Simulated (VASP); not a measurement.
# Sc2Al (P1) in VASP: a series of runs

The runs below take Sc2Al through single point, with r2SCAN.

All numbers are computed with VASP 6.6.1; they aren't measurements. Logs are shortened: lines on timing, memory, paths and dates and some standing lists are left out, and cuts for length are marked.

## Step 1: The cell of the first run

The typed cell holds 6 atoms: a = 4.898 Å, b = 4.931 Å, c = 6.175 Å, α = 89.64°, β = 91.18°, γ = 120.63°.

## Step 2: Single point, r2SCAN

POSCAR

```
Sc2Al
1.0
    4.8975982271     -0.0366055545     -0.0507007564
   -2.4805004536      4.2613745402      0.0154381728
   -0.0638490692     -0.0144138432      6.1747536439
Sc Al
4 2
Direct
    0.0011442837     -0.0220988435     -0.0005929822
    0.0200119774      0.0055233594      0.4920684052
    0.3284685611      0.6788900254      0.7567703594
    0.6601932642      0.3298386481      0.2615353841
    0.3262094397      0.6574383080      0.2443870971
    0.6627271114      0.3065041705      0.7347099420
```

INCAR.step1

```
SYSTEM = Sc2Al
ALGO     = Normal         ! electronic algorithm
EDIFF    = 1E-5           ! SCF threshold, eV
ENCUT    = 550            ! plane-wave cutoff, eV
GGA      = PE             ! functional
GGA_COMPAT= .FALSE.      
ISMEAR   = 0              ! smearing method
LASPH    = .TRUE.         ! aspherical terms in the spheres
LCHARG   = .FALSE.        ! write CHGCAR
LREAL    = .FALSE.        ! projectors in reciprocal space
LWAVE    = .TRUE.         ! write WAVECAR
NBANDS   = 34             ! bands
NELM     = 120            ! most SCF steps
PREC     = Accurate       ! precision mode
SIGMA    = 0.1            ! smearing width, eV
```

INCAR.step2

```
SYSTEM = Sc2Al
ALGO     = Normal         ! electronic algorithm
EDIFF    = 1E-6           ! SCF threshold, eV
ENCUT    = 550            ! plane-wave cutoff, eV
GGA_COMPAT= .FALSE.      
ISIF     = 2              ! what is computed and relaxed
ISMEAR   = 0              ! smearing method
ISTART   = 1            
LASPH    = .TRUE.         ! aspherical terms in the spheres
LCHARG   = .FALSE.        ! write CHGCAR
LMIXTAU  = .TRUE.       
LREAL    = .FALSE.        ! projectors in reciprocal space
LWAVE    = .FALSE.        ! write WAVECAR
METAGGA  = R2SCAN         ! meta-GGA
NBANDS   = 34             ! bands
NELM     = 120            ! most SCF steps
PREC     = Accurate       ! precision mode
SIGMA    = 0.1            ! smearing width, eV
```

KPOINTS

```
k-points
0
G
  2 2 2
  0 0 0
```

Potentials or basis: VASP PAW PBE potentials, release 64 (Sc_sv, Al).

Launch:

```console
cat potpaw_PBE.64/Sc_sv/POTCAR potpaw_PBE.64/Al/POTCAR > POTCAR
cp INCAR.step1 INCAR
mpirun -np 1 vasp_std > vasp.out
cp INCAR.step2 INCAR
mpirun -np 1 vasp_std > vasp.out
```

OUTCAR:

```text
SYSTEM = Sc2Al
   EDIFF = 1E-6
   ENCUT = 550
   ISIF = 2
   ISMEAR = 0
   ISTART = 1
   LASPH = .TRUE.
   LREAL = .FALSE.
   METAGGA = R2SCAN
   NELM = 120
   PREC = Accurate

 ion  position               nearest neighbor table
   1  0.001  0.978  0.999-   2 3.04   3 3.09   5 3.12   2 3.14   3 3.19   4 3.19   4 3.20   5 3.25
                             5 3.25   6 3.26   6 3.26   6 3.28   3 3.34   4 3.39
   2  0.020  0.006  0.492-   1 3.04   6 3.07   4 3.08   1 3.14   3 3.15   5 3.17   4 3.19   5 3.21
                             6 3.21   4 3.23   5 3.27   3 3.29   6 3.33   3 3.37
   3  0.328  0.679  0.757-   6 2.67   6 2.81   5 3.01   6 3.02   1 3.09   2 3.15   5 3.17   1 3.19
                             2 3.29   1 3.34   2 3.37
   4  0.660  0.330  0.262-   5 2.81   5 2.82   5 2.85   6 2.92   2 3.08   1 3.19   2 3.19   1 3.20
                             2 3.23   6 3.26   1 3.39
   5  0.326  0.657  0.244-   4 2.81   4 2.82   4 2.85   3 3.01   1 3.12   3 3.17   2 3.17   2 3.21
                             1 3.25   1 3.25   2 3.27
   6  0.663  0.307  0.735-   3 2.67   3 2.81   4 2.92   3 3.02   2 3.07   2 3.21   4 3.26   1 3.26
                             1 3.26   1 3.28   2 3.33

  LATTYP: Found a triclinic cell.
 ALAT       =     4.8979974405
 B/A-ratio  =     1.0066897908
 C/A-ratio  =     1.2607398520
 COS(alpha) =     0.0063150947
 COS(beta)  =     0.0206722164
 COS(gamma) =     0.5095165334

  Lattice vectors:

 A1 = (   4.8975982271,  -0.0366055545,  -0.0507007564)
 A2 = (   2.4805004536,  -4.2613745402,  -0.0154381728)
 A3 = (   0.0638490692,   0.0144138432,  -6.1747536439)

Analysis of symmetry for initial positions (statically):
=====================================================================
 Subroutine PRICEL returns:
 Original cell was already a primitive cell.

 Routine SETGRP: Setting up the symmetry group for a
 triclinic supercell.

 Subroutine GETGRP returns: Found  1 space group operations
 (whereof  1 operations were pure point group operations)
 out of a pool of  2 trial point group operations.

The static configuration has the point symmetry C_1 .

Analysis of symmetry for dynamics (positions and initial velocities):
=====================================================================
 Subroutine PRICEL returns:
 Original cell was already a primitive cell.

 Routine SETGRP: Setting up the symmetry group for a
 triclinic supercell.

 Subroutine GETGRP returns: Found  1 space group operations
 (whereof  1 operations were pure point group operations)
 out of a pool of  2 trial point group operations.

The dynamic configuration has the point symmetry C_1 .

 Subroutine INISYM returns: Found  1 space group operations
 (whereof  1 operations are pure point group operations),
 and found     1 'primitive' translations

----------------------------------------------------------------------------------------

                                     Primitive cell

  volume of cell :     128.2950

  direct lattice vectors                    reciprocal lattice vectors
     4.897598227 -0.036605554 -0.050700756     0.205098800  0.119377121  0.002399456
    -2.480500454  4.261374540  0.015438173     0.001767497  0.235692848  0.000568459
    -0.063849069 -0.014413843  6.174753644     0.001679642  0.000390921  0.161968062

  length of vectors
     4.897997441  4.930764019  6.175100568     0.237322928  0.235700160  0.161977242

  position of ions in fractional coordinates (direct lattice)
     0.001144284  0.977901157  0.999407018
     0.020011977  0.005523359  0.492068405
     0.328468561  0.678890025  0.756770359
     0.660193264  0.329838648  0.261535384
     0.326209440  0.657438308  0.244387097
     0.662727111  0.306504170  0.734709942

  ion indices of the primitive-cell ions
   primitive index   ion index
                 1           1
                 2           2
                 3           3
                 4           4
                 5           5
                 6           6

----------------------------------------------------------------------------------------

 KPOINTS: k-points

Automatic generation of k-mesh.
 Grid dimensions read from file:
 generate k-points for:    2    2    2

 Generating k-lattice:

  Cartesian coordinates                     Fractional coordinates (reciprocal lattice)
     0.102549400  0.059688560  0.001199728     0.500000000 -0.000000000 -0.000000000
     0.000883748  0.117846424  0.000284229    -0.000000000  0.500000000 -0.000000000
     0.000839821  0.000195461  0.080984031     0.000000000 -0.000000000  0.500000000

  Length of vectors
     0.118661464  0.117850080  0.080988621

  Shift w.r.t. Gamma in fractional coordinates (k-lattice)
     0.000000000  0.000000000  0.000000000

 Subroutine IBZKPT returns following result:
 ===========================================

 Found      8 irreducible k-points:

 Following reciprocal coordinates:
            Coordinates               Weight
  0.000000  0.000000  0.000000      1.000000
  0.500000 -0.000000  0.000000      1.000000
 -0.000000  0.500000  0.000000      1.000000
  0.500000  0.500000  0.000000      1.000000
  0.000000 -0.000000  0.500000      1.000000
  0.500000 -0.000000  0.500000      1.000000
 -0.000000  0.500000  0.500000      1.000000
  0.500000  0.500000  0.500000      1.000000
   k-points           NKPTS =      8   k-points in BZ     NKDIM =      8   number of bands    NBANDS=     34
   number of dos      NEDOS =    301   number of ions     NIONS =      6
   total plane-waves  NPLWV =  76800
   dimension x,y,z NGX =    40 NGY =   40 NGZ =   48
   dimension x,y,z NGXF=    80 NGYF=   80 NGZF=   96
   ions per type =               4   2
   NGX,Y,Z   is equivalent  to a cutoff of  13.58, 13.49, 12.92 a.u.
   NGXF,Y,Z  is equivalent  to a cutoff of  27.15, 26.97, 25.85 a.u.
 SYSTEM =  Sc2Al
   PREC   = accura    normal or accurate (medium, high low for compatibility)
   ISTART =      1    job   : 0-new  1-cont  2-samecut
   ICHARG =      0    charge: 1-file 2-atom 10-const
   ISPIN  =      1    spin polarized calculation?
   LNONCOLLINEAR =      F non collinear calculations
   LSORBIT =      F    spin-orbit coupling
   LASPH  =      T    aspherical Exc in radial PAW
   ENCUT  =  550.0 eV  40.42 Ry    6.36 a.u.   9.37  9.43 11.81*2*pi/ulx,y,z
   NELM   =    120;   NELMIN=  2; NELMDL=  0     # of ELM steps
   EDIFF  = 0.1E-05   stopping-criterion for ELM
   LREAL  =      F    real-space projection
   EDIFFG = 0.1E-04   stopping-criterion for IOM
   NSW    =      0    number of steps for IOM
   IBRION =     -1    ionic relax: 0-MD 1-quasi-New 2-CG
   NFREE  =      0    steps in history (QN), initial steepest desc. (CG)
   ISIF   =      2    stress and relaxation
   ISYM   =      2    0-nonsym 1-usesym 2-fastsym
   POTIM  = 0.5000    time-step for ionic-motion
   TEBEG  =    0.0;   TEEND  =   0.0 temperature during run
   PSTRESS=    0.0 pullay stress
   NELECT =      50.0000    total number of electrons
   NUPDOWN=      -1.0000    fix difference up-down
   EMIN   =  10.00;   EMAX   =-10.00  energy-range for DOS
   EFERMI =   0.00;   METHOD = LEGACY
   ISMEAR =     0;   SIGMA  =   0.10  broadening in eV -4-tet -1-fermi 0-gaus
   EFERMI_NEDOS =   21; number of points for ismear=-14 and -15
   IALGO  =     38    algorithm
   IMIX   =      4    mixing-type and parameters
     AMIX     =   0.40;   BMIX     =  1.00
     AMIX_MAG =   1.60;   BMIX_MAG =  1.00
  volume/ion in A,a.u.               =      21.38       144.30
  Fermi-wavevector in a.u.,A,eV,Ry     =   1.195808  2.259750 19.455750  1.429957
  Thomas-Fermi vector in A             =   2.331764
   LORBIT       =      0    0 simple, 1 ext, 2 COOP (PROOUT), +10 PAW based schemes
   METAGGA = R2SCAN    functional components
   LHFCALC =     F    Hartree Fock is set to
   AEXX    =    0.0000 exact exchange contribution
   IVDW    =     0    specifies the selected vdW correction
   LEPSILON=     F    determine dielectric tensor
   LRPA    =     F    only Hartree local field effects (RPA)
 non-spin polarized calculation
 Gauss-broadening in eV      SIGMA  =   0.10
  energy-cutoff  :      550.00
  volume of cell :      128.30
 maximum number of plane-waves:      3780
 NGX is ok and might be reduce to    40
   NGX = 19   NGY = 19   NGZ = 23

 number of electron      50.0000000 magnetization

 Free energy of the ion-electron system (eV)
  ---------------------------------------------------
  ext. energy  EPLUGINS =         0.00000000
  ---------------------------------------------------
  free energy    TOTEN  =       -60.85593165 eV

  energy without entropy =      -60.81607939  energy(sigma->0) =      -60.83600552

 E-fermi :   4.9409     XC(G=0): -10.7559

 val. band max:        4.8880332613   @ k =   0.0000   0.0000   0.0000
 cond. band min:       4.9552319443   @ k =   0.5000  -0.0000   0.5000
 fundamental gap:      0.0671986830
 Fermi energy:         4.9409083967

 k-point     1 :       0.0000    0.0000    0.0000
  band No.  band energies     occupation
      1     -46.8883      2.00000
      2     -46.8265      2.00000
      3     -46.7588      2.00000
      4     -46.7066      2.00000
      5     -24.6457      2.00000
      6     -24.6087      2.00000
[... 26 lines left out ...]
     33       7.8029      0.00000
     34       7.8633      0.00000

 k-point     2 :       0.5000   -0.0000    0.0000
  band No.  band energies     occupation
      1     -46.8829      2.00000
      2     -46.8171      2.00000
      3     -46.7706      2.00000
      4     -46.7092      2.00000
      5     -24.6961      2.00000
      6     -24.6528      2.00000
[... 26 lines left out ...]
     33       6.9777      0.00000
     34       7.0385      0.00000

 k-point     3 :      -0.0000    0.5000    0.0000
  band No.  band energies     occupation
      1     -46.8837      2.00000
      2     -46.8182      2.00000
      3     -46.7690      2.00000
      4     -46.7089      2.00000
      5     -24.6845      2.00000
      6     -24.6625      2.00000
[... 26 lines left out ...]
     33       6.9179      0.00000
     34       7.0315      0.00000

 k-point     4 :       0.5000    0.5000    0.0000
  band No.  band energies     occupation
      1     -46.8819      2.00000
      2     -46.8209      2.00000
      3     -46.7681      2.00000
      4     -46.7090      2.00000
      5     -24.7011      2.00000
      6     -24.6429      2.00000
[... 26 lines left out ...]
     33       6.8686      0.00000
     34       7.1260      0.00000

 k-point     5 :       0.0000   -0.0000    0.5000
  band No.  band energies     occupation
      1     -46.8868      2.00000
      2     -46.8264      2.00000
      3     -46.7566      2.00000
      4     -46.7105      2.00000
      5     -24.6331      2.00000
      6     -24.5879      2.00000
[... 26 lines left out ...]
     33       7.6616      0.00000
     34       7.7710      0.00000

 k-point     6 :       0.5000   -0.0000    0.5000
  band No.  band energies     occupation
      1     -46.8827      2.00000
      2     -46.8170      2.00000
      3     -46.7641      2.00000
      4     -46.7160      2.00000
      5     -24.6403      2.00000
      6     -24.6180      2.00000
[... 26 lines left out ...]
     33       7.0332      0.00000
     34       7.2584      0.00000

 k-point     7 :      -0.0000    0.5000    0.5000
  band No.  band energies     occupation
      1     -46.8835      2.00000
      2     -46.8180      2.00000
      3     -46.7630      2.00000
      4     -46.7154      2.00000
      5     -24.6424      2.00000
      6     -24.6083      2.00000
[... 26 lines left out ...]
     33       7.0256      0.00000
     34       7.1196      0.00000

 k-point     8 :       0.5000    0.5000    0.5000
  band No.  band energies     occupation
      1     -46.8819      2.00000
      2     -46.8201      2.00000
      3     -46.7625      2.00000
      4     -46.7155      2.00000
      5     -24.6420      2.00000
      6     -24.6109      2.00000
[... 26 lines left out ...]
     33       7.0347      0.00000
     34       7.1077      0.00000

------------------------ aborting loop because EDIFF is reached ----------------------------------------

  FORCE on cell =-STRESS in cart. coord.  units (eV):
  Direction    XX          YY          ZZ          XY          YZ          ZX
  --------------------------------------------------------------------------------------
  -------------------------------------------------------------------------------------
  Total        1.2173668      2.3968963     -1.4904538      1.0334337     -0.0468198      0.7719730
  in kB       15.2027500     29.9329790    -18.6131210     12.9057521     -0.5846964      9.6405723
  external PRESSURE =       8.8408693 kB  Pullay stress =       0.0000000 kB

 VOLUME and BASIS-vectors are now :
 -----------------------------------------------------------------------------
  energy-cutoff  :      550.00
  volume of cell :      128.30
      direct lattice vectors                 reciprocal lattice vectors
     4.897598227 -0.036605554 -0.050700756     0.205098800  0.119377121  0.002399456
    -2.480500454  4.261374540  0.015438173     0.001767497  0.235692848  0.000568459
    -0.063849069 -0.014413843  6.174753644     0.001679642  0.000390921  0.161968062

 POSITION                                       TOTAL-FORCE (eV/Angst)
 -----------------------------------------------------------------------------------
     -2.48389      4.15276      6.18613        -0.404035      0.437161     -0.024963
      0.05289      0.01571      3.03747        -0.541073     -0.262232      0.206460
     -0.12360      2.87007      4.66670         0.763343     -1.121123     -0.266067
      2.39850      1.37763      1.58654         0.302571     -0.142942     -0.530976
     -0.04874      2.78613      1.50264         0.184588      0.094826      0.164674
      2.43858      1.27128      4.50778        -0.305393      0.994309      0.450872
 -----------------------------------------------------------------------------------
    total drift:                               -0.000549     -0.000772     -0.000801

  FREE ENERGIE OF THE ION-ELECTRON SYSTEM (eV)
  ---------------------------------------------------
  free  energy   TOTEN  =       -60.8559316485 eV

  energy  without entropy=      -60.8160793909  energy(sigma->0) =      -60.83600552
```

Wall time 3.6 min (1 thread of Oxide Virtual Turin-like, shared host); peak memory 0.25 GiB.

What came out:

```yaml
Free_energy: -60.8559 eV
Pressure: 0.9 GPa
Largest_force: 1.382 eV/Å
Band_gap_on_the_k_mesh: zero (bands 25 and 26 overlap by 0.52 eV)
```

Forces in eV/Å, atoms in the order of the input:
```
Sc  -0.404  0.437 -0.025
Sc  -0.541 -0.262  0.206
Sc   0.763 -1.121 -0.266
Sc   0.303 -0.143 -0.531
Al   0.185  0.095  0.165
Al  -0.305  0.994  0.451
```

Caveat: the k points lie up to 0.74 Å⁻¹ apart, too coarse for converged energies and pressures of a metal; the PAW data sets were made with another functional, which shifts forces and pressure a little.

## Step 3: Single point, r2SCAN

POSCAR is that of step 2.

INCAR.step1

```
PREC     = Accurate       # precision mode
ENCUT    = 550            # plane-wave cutoff, eV
ISMEAR   = 0              # smearing method
SIGMA    = 0.1            # smearing width, eV
LREAL    = False          # projectors in reciprocal space
LASPH    = True           # aspherical terms in the spheres
NELM     = 120            # most SCF steps
NBANDS   = 34             # bands
GGA      = PE             # functional
ALGO     = Normal         # electronic algorithm
EDIFF    = 1E-5           # SCF threshold, eV
LWAVE    = True           # write WAVECAR
LCHARG   = False          # write CHGCAR
GGA_COMPAT= False
```

INCAR.step2

```
PREC     = Accurate       # precision mode
ENCUT    = 550            # plane-wave cutoff, eV
EDIFF    = 1E-6           # SCF threshold, eV
ISMEAR   = 0              # smearing method
SIGMA    = 0.1            # smearing width, eV
LREAL    = False          # projectors in reciprocal space
LASPH    = True           # aspherical terms in the spheres
NELM     = 120            # most SCF steps
ALGO     = Normal         # electronic algorithm
ISIF     = 2              # what is computed and relaxed
LWAVE    = False          # write WAVECAR
LCHARG   = True           # write CHGCAR
METAGGA  = R2SCAN         # meta-GGA
LMIXTAU  = True         
LELF     = True           # ELF
LVHAR    = True         
NBANDS   = 34             # bands
ISTART   = 1            
GGA_COMPAT= False
```

KPOINTS

```
regular mesh
0
Gamma
  4 4 2
```

Potentials or basis: VASP PAW PBE potentials, release 64 (Sc_sv, Al).

Launch:

```console
cat potpaw_PBE.64/Sc_sv/POTCAR potpaw_PBE.64/Al/POTCAR > POTCAR
cp INCAR.step1 INCAR
mpirun -np 1 vasp_std > vasp.out
cp INCAR.step2 INCAR
mpirun -np 1 vasp_std > vasp.out
```

Run time: 7 min. Hardware: 1 thread of Oxide Virtual Turin-like, shared host; peak memory 0.29 GiB.

Results (log left out):

* Free energy: -61.0364 eV
* Pressure: 0.3 GPa
* Largest force: 1.410 eV/Å
* Band gap on the k mesh: zero (bands 25 and 26 overlap by 0.62 eV)

Forces in eV/Å, atoms in the order of the input:
```
Sc  -0.367  0.384 -0.012
Sc  -0.510 -0.213  0.412
Sc   0.737 -1.118 -0.439
Sc   0.313 -0.154 -0.716
Al   0.182  0.101  0.209
Al  -0.355  1.001  0.547
```

Stress tensor (GPa, compression positive):
```
-0.55  1.28  1.05
 1.28  0.92  0.01
 1.05  0.01  0.58
```

Levels at points of the mesh, in eV from the Fermi level:
| k point | band 22 | band 23 | band 24 | band 25 | band 26 | band 27 |
| --- | --- | --- | --- | --- | --- | --- |
| (0.00, 0.00, 0.00) | -0.91 | -0.78 | -0.69 | -0.43 | -0.35 | -0.09 |
| (0.50, 0.00, 0.00) | -1.30 | -1.19 | -1.18 | -0.86 | 0.18 | 0.42 |
| (0.00, 0.50, 0.00) | -1.32 | -1.22 | -1.10 | -0.88 | 0.19 | 0.52 |
| (0.50, 0.50, 0.00) | -1.29 | -1.19 | -1.04 | -0.79 | 0.19 | 0.35 |
| (0.00, 0.00, 0.50) | -1.59 | -1.21 | -1.20 | 0.04 | 0.09 | 0.11 |
| (0.50, 0.00, 0.50) | -1.30 | -1.17 | -1.07 | 0.04 | 0.26 | 0.48 |
| (0.00, 0.50, 0.50) | -1.26 | -1.08 | -1.08 | 0.12 | 0.19 | 0.48 |
| (0.50, 0.50, 0.50) | -1.27 | -1.11 | -1.03 | 0.17 | 0.22 | 0.51 |

Caveat: the k points lie up to 0.51 Å⁻¹ apart, too coarse for converged energies and pressures of a metal; the PAW data sets were made with another functional, which shifts forces and pressure a little.

(Part 1 of 2 ends here.)

The gap in the log of VASP goes by the Fermi energy; the results here count the filled bands.